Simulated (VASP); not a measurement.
# RuBrCl in VASP: notebook

RuBrCl is run at these levels: LDA, PBE; tasks: single point.

Everything below comes from runs of VASP 6.6.1. Logs are shortened: lines on timing, memory, paths and dates and some standing lists are left out, and cuts for length are marked.

## (1) The cell of the first run

The cell holds a slab with vacuum, 3 atoms: a = 3.448 Å, b = 3.448 Å, c = 30.414 Å, α = 90.00°, β = 90.00°, γ = 120.00°.

## (2) Single point, LDA

INCAR reads:

```
SYSTEM = RuBrCl
  PREC = Accurate
  ENCUT = 520
  EDIFF = 1E-6
  ISMEAR = -1
  SIGMA = 0.02
  LREAL = .False.
  LASPH = .True.
  NELM = 120
  ALGO = Normal
  ISIF = 2
  LWAVE = .False.
  LCHARG = .True.
  LDIPOL = .True.
  IDIPOL = 3
  DIPOL = 0.5 0.5 0.296
  GGA = CA
  LELF = .True.
  LVHAR = .True.
  LVACPOTAV = .True.
  NBANDS = 22
  GGA_COMPAT = .False.
  NELMDL = -8
```

KPOINTS reads:

```
Automatic mesh
0
Gamma
  12 12 1
  0 0 0
```

POSCAR reads:

```
RuBrCl
1.0
    3.4483149246      0.0000000000      0.0000000000
   -1.7241574623      2.9863283250      0.0000000000
    0.0000000000      0.0000000000     30.4143633616
Ru Cl Br
1 1 1
Direct
    0.3333333333      0.6666666667      0.2900702319
    0.6666666667      0.3333333333      0.3484652669
    0.6666666667      0.3333333333      0.2492029582
```

Potentials or basis: VASP PAW LDA potentials, release 64 (Ru_sv, Cl, Br).

Launch:

```console
cat potpaw_LDA.64/Ru_sv/POTCAR potpaw_LDA.64/Cl/POTCAR potpaw_LDA.64/Br/POTCAR > POTCAR
mpirun -np 1 vasp_std > vasp.out
```

OUTCAR:

```text
SYSTEM = RuBrCl
   PREC = Accurate
   ENCUT = 520
   EDIFF = 1E-6
   ISMEAR = -1
   LREAL = .False.
   LASPH = .True.
   NELM = 120
   ISIF = 2
   GGA = CA
   NELMDL = -8

 ion  position               nearest neighbor table
   1  0.333  0.667  0.290-   3 2.35   3 2.35   3 2.35   2 2.67   2 2.67   2 2.67
   2  0.667  0.333  0.348-   1 2.67   1 2.67   1 2.67
   3  0.667  0.333  0.249-   1 2.35   1 2.35   1 2.35

  LATTYP: Found a hexagonal cell.
 ALAT       =     3.4483149246
 C/A-ratio  =     8.8200654600

  Lattice vectors:

 A1 = (   3.4483149246,   0.0000000000,   0.0000000000)
 A2 = (  -1.7241574623,   2.9863283250,   0.0000000000)
 A3 = (   0.0000000000,   0.0000000000,  30.4143633616)

Analysis of symmetry for initial positions (statically):
=====================================================================
 Subroutine PRICEL returns:
 Original cell was already a primitive cell.

 Routine SETGRP: Setting up the symmetry group for a
 hexagonal supercell.

 Subroutine GETGRP returns: Found  6 space group operations
 (whereof  6 operations were pure point group operations)
 out of a pool of 24 trial point group operations.

The static configuration has the point symmetry C_3v.

Analysis of symmetry for dynamics (positions and initial velocities):
=====================================================================
 Subroutine PRICEL returns:
 Original cell was already a primitive cell.

 Routine SETGRP: Setting up the symmetry group for a
 hexagonal supercell.

 Subroutine GETGRP returns: Found  6 space group operations
 (whereof  6 operations were pure point group operations)
 out of a pool of 24 trial point group operations.

The dynamic configuration has the point symmetry C_3v.

 Subroutine INISYM returns: Found  6 space group operations
 (whereof  6 operations are pure point group operations),
 and found     1 'primitive' translations

----------------------------------------------------------------------------------------

                                     Primitive cell

  volume of cell :     313.2010

  direct lattice vectors                    reciprocal lattice vectors
     3.448314925  0.000000000  0.000000000     0.289996715  0.167429681  0.000000000
    -1.724157462  2.986328325  0.000000000     0.000000000  0.334859363  0.000000000
     0.000000000  0.000000000 30.414363362     0.000000000  0.000000000  0.032879202

  length of vectors
     3.448314925  3.448314925 30.414363362     0.334859363  0.334859363  0.032879202
[... 78 lines left out ...]
   LREAL  =      F    real-space projection
   EDIFFG = 0.1E-04   stopping-criterion for IOM
   NSW    =      0    number of steps for IOM
   IBRION =     -1    ionic relax: 0-MD 1-quasi-New 2-CG
   NFREE  =      0    steps in history (QN), initial steepest desc. (CG)
   ISIF   =      2    stress and relaxation
   ISYM   =      2    0-nonsym 1-usesym 2-fastsym
   POTIM  = 0.5000    time-step for ionic-motion
   TEBEG  =    0.0;   TEEND  =   0.0 temperature during run
   PSTRESS=    0.0 pullay stress
   NELECT =      30.0000    total number of electrons
   NUPDOWN=      -1.0000    fix difference up-down
   EMIN   =  10.00;   EMAX   =-10.00  energy-range for DOS
   EFERMI =   0.00;   METHOD = LEGACY
   ISMEAR =    -1;   SIGMA  =   0.02  broadening in eV -4-tet -1-fermi 0-gaus
   EFERMI_NEDOS =   21; number of points for ismear=-14 and -15
   IALGO  =     38    algorithm
   IMIX   =      4    mixing-type and parameters
     AMIX     =   0.40;   BMIX     =  1.00
     AMIX_MAG =   1.60;   BMIX_MAG =  1.00
  volume/ion in A,a.u.               =     104.40       704.53
  Fermi-wavevector in a.u.,A,eV,Ry     =   0.749044  1.415489  7.633785  0.561067
  Thomas-Fermi vector in A             =   1.845473
   LORBIT       =      0    0 simple, 1 ext, 2 COOP (PROOUT), +10 PAW based schemes
   GGA     = CA    functional components
   LHFCALC =     F    Hartree Fock is set to
   AEXX    =    0.0000 exact exchange contribution
   IVDW    =     0    specifies the selected vdW correction
   LEPSILON=     F    determine dielectric tensor
   LRPA    =     F    only Hartree local field effects (RPA)
 non-spin polarized calculation
  energy-cutoff  :      520.00
  volume of cell :      313.20
 maximum number of plane-waves:      8505
 NGX is ok and might be reduce to    28
   NGX = 13   NGY = 13   NGZ =113

 number of electron      29.9999999 magnetization

 dipolmoment           0.000000      0.000000      0.160869 electrons x Angstroem

 Free energy of the ion-electron system (eV)
  ---------------------------------------------------
  ext. energy  EPLUGINS =         0.00000000
  ---------------------------------------------------
  free energy    TOTEN  =       -14.18242412 eV

  energy without entropy =      -14.18242181  energy(sigma->0) =      -14.18242297

 E-fermi :  -2.5300     XC(G=0):  -2.4328

 val. band max:       -2.7028789100   @ k =   0.3333   0.3333   0.0000
 cond. band min:      -2.3144868993   @ k =   0.5000   0.0000   0.0000
 fundamental gap:      0.3883920107
 Fermi energy:        -2.5299946972

 k-point     1 :       0.0000    0.0000    0.0000
  band No.  band energies     occupation
      1     -75.0668      2.00000
      2     -45.5055      2.00000
      3     -45.2494      2.00000
      4     -45.2494      2.00000
      5     -21.0569      2.00000
      6     -18.0897      2.00000
[... 464 lines left out ...]
     21       5.1641      0.00000
     22       5.5902      0.00000

------------------------ aborting loop because EDIFF is reached ----------------------------------------

  FORCE on cell =-STRESS in cart. coord.  units (eV):
  Direction    XX          YY          ZZ          XY          YZ          ZX
  --------------------------------------------------------------------------------------
  -------------------------------------------------------------------------------------
  Total       -0.0112995     -0.0112995     -0.0051078      0.0000000     -0.0000000      0.0000000
  in kB       -0.0578023     -0.0578023     -0.0261289      0.0000000     -0.0000000      0.0000000
  external PRESSURE =      -0.0472445 kB  Pullay stress =       0.0000000 kB

 VOLUME and BASIS-vectors are now :
 -----------------------------------------------------------------------------
  energy-cutoff  :      520.00
  volume of cell :      313.20
      direct lattice vectors                 reciprocal lattice vectors
     3.448314925  0.000000000  0.000000000     0.289996715  0.167429681  0.000000000
    -1.724157462  2.986328325  0.000000000     0.000000000  0.334859363  0.000000000
     0.000000000  0.000000000 30.414363362     0.000000000  0.000000000  0.032879202

 POSITION                                       TOTAL-FORCE (eV/Angst)
 -----------------------------------------------------------------------------------
     -0.00000      1.99089      8.82230        -0.000000      0.000000      0.017381
      1.72416      0.99544     10.59835         0.000000      0.000000      0.010084
      1.72416      0.99544      7.57935        -0.000000     -0.000000     -0.027465
 -----------------------------------------------------------------------------------
    total drift:                               -0.000000      0.000000     -0.001833

  FREE ENERGIE OF THE ION-ELECTRON SYSTEM (eV)
  ---------------------------------------------------
  free  energy   TOTEN  =       -14.1824241211 eV

  energy  without entropy=      -14.1824218124  energy(sigma->0) =      -14.18242297

 vacuum level on the upper side and lower side of the slab         3.609         0.783
```

Run time: 14 min. Hardware: 1 thread of AMD EPYC 7R43 (Zen 3), shared host; peak memory 0.39 GiB.

What came out:

| Item | Value |
| --- | --- |
| Free energy | -14.1824 eV |
| Largest force | 0.027 eV/Å |
| Band gap on the k mesh | 0.39 eV (least direct gap 0.65 eV) |

Forces on the atoms (eV/Å):
```
Ru   0.000  0.000  0.017
Cl   0.000  0.000  0.010
Br   0.000  0.000 -0.027
```

## (3) Single point, PBE

This run uses another cell than the first one.

INCAR reads:

```
SYSTEM = RuBrCl
  PREC = Accurate
  ENCUT = 520
  EDIFF = 1E-6
  ISMEAR = -1
  SIGMA = 0.02
  LREAL = .FALSE.
  LASPH = .TRUE.
  NELM = 120
  ALGO = Normal
  ISIF = 2
  LWAVE = .FALSE.
  LCHARG = .FALSE.
  LDIPOL = .TRUE.
  IDIPOL = 3
  DIPOL = 0.5 0.5 0.296
  GGA = PE
  NBANDS = 22
  GGA_COMPAT = .FALSE.
  NELMDL = -8
```

KPOINTS reads:

```
Automatic mesh
0
G
  12 12 1
  0 0 0
```

POSCAR reads:

```
RuBrCl
1.0
    3.5244030017      0.0000000000      0.0000000000
   -1.7622015008      3.0522225326      0.0000000000
    0.0000000000      0.0000000000     30.4143633616
Ru Cl Br
1 1 1
Direct
    0.3333333333      0.6666666667      0.2900895916
    0.6666666667      0.3333333333      0.3493763187
    0.6666666667      0.3333333333      0.2482725467
```

Potentials or basis: VASP PAW PBE potentials, release 64 (Ru_sv, Cl, Br).

Launch:

```console
cat potpaw_PBE.64/Ru_sv/POTCAR potpaw_PBE.64/Cl/POTCAR potpaw_PBE.64/Br/POTCAR > POTCAR
mpirun -np 1 vasp_std > vasp.out
```

OUTCAR:

```text
SYSTEM = RuBrCl
   PREC = Accurate
   ENCUT = 520
   EDIFF = 1E-6
   ISMEAR = -1
   LREAL = .FALSE.
   LASPH = .TRUE.
   NELM = 120
   ISIF = 2
   GGA = PE
   NELMDL = -8

 ion  position               nearest neighbor table
   1  0.333  0.667  0.290-   3 2.40   3 2.40   3 2.40   2 2.72   2 2.72   2 2.72
   2  0.667  0.333  0.349-   1 2.72   1 2.72   1 2.72
   3  0.667  0.333  0.248-   1 2.40   1 2.40   1 2.40

  LATTYP: Found a hexagonal cell.
 ALAT       =     3.5244030017
 C/A-ratio  =     8.6296497157

  Lattice vectors:

 A1 = (   3.5244030017,   0.0000000000,   0.0000000000)
 A2 = (  -1.7622015008,   3.0522225326,   0.0000000000)
 A3 = (   0.0000000000,   0.0000000000,  30.4143633616)

Analysis of symmetry for initial positions (statically):
=====================================================================
 Subroutine PRICEL returns:
 Original cell was already a primitive cell.

 Routine SETGRP: Setting up the symmetry group for a
 hexagonal supercell.

 Subroutine GETGRP returns: Found  6 space group operations
 (whereof  6 operations were pure point group operations)
 out of a pool of 24 trial point group operations.

[... 166 lines left out ...]
 fundamental gap:      0.4040545372
 Fermi energy:        -2.5822625361

 k-point     1 :       0.0000    0.0000    0.0000
  band No.  band energies     occupation
      1     -75.4129      2.00000
      2     -45.6199      2.00000
      3     -45.3606      2.00000
      4     -45.3606      2.00000
      5     -20.7416      2.00000
      6     -17.9168      2.00000
[... 464 lines left out ...]
     21       4.9175      0.00000
     22       5.3213      0.00000

------------------------ aborting loop because EDIFF is reached ----------------------------------------

 vacuum level on the upper side and lower side of the slab       (xc-potential included)         1.419        -1.435

  FORCE on cell =-STRESS in cart. coord.  units (eV):
  Direction    XX          YY          ZZ          XY          YZ          ZX
  --------------------------------------------------------------------------------------
  -------------------------------------------------------------------------------------
  Total        0.3581642      0.3581642      0.1276395      0.0000000      0.0000000      0.0000000
  in kB        1.7539302      1.7539302      0.6250507      0.0000000      0.0000000      0.0000000
  external PRESSURE =       1.3776370 kB  Pullay stress =       0.0000000 kB

 VOLUME and BASIS-vectors are now :
 -----------------------------------------------------------------------------
  energy-cutoff  :      520.00
  volume of cell :      327.18
      direct lattice vectors                 reciprocal lattice vectors
     3.524403002  0.000000000  0.000000000     0.283735997  0.163815054  0.000000000
    -1.762201501  3.052222533  0.000000000     0.000000000  0.327630109  0.000000000
     0.000000000  0.000000000 30.414363362     0.000000000  0.000000000  0.032879202

 POSITION                                       TOTAL-FORCE (eV/Angst)
 -----------------------------------------------------------------------------------
     -0.00000      2.03482      8.82289         0.000000     -0.000000     -0.167962
      1.76220      1.01741     10.62606        -0.000000      0.000000      0.129301
      1.76220      1.01741      7.55105        -0.000000      0.000000      0.038661
 -----------------------------------------------------------------------------------
    total drift:                                0.000001     -0.000000     -0.001165

  FREE ENERGIE OF THE ION-ELECTRON SYSTEM (eV)
  ---------------------------------------------------
  free  energy   TOTEN  =       -11.9282979584 eV

  energy  without entropy=      -11.9282956287  energy(sigma->0) =      -11.92829679

 vacuum level on the upper side and lower side of the slab         3.529         0.627
```

Run time: 3.7 min. Hardware: 1 thread of Intel Xeon Platinum 8488C (Sapphire Rapids), shared host; peak memory 0.52 GiB.

Results:

- Free energy: -11.9283 eV
- Largest force: 0.168 eV/Å
- Band gap on the k mesh: 0.40 eV (least direct gap 0.67 eV)

Forces in eV/Å, atoms in the order of the input:
```
Ru   0.000  0.000 -0.168
Cl   0.000  0.000  0.129
Br   0.000  0.000  0.039
```
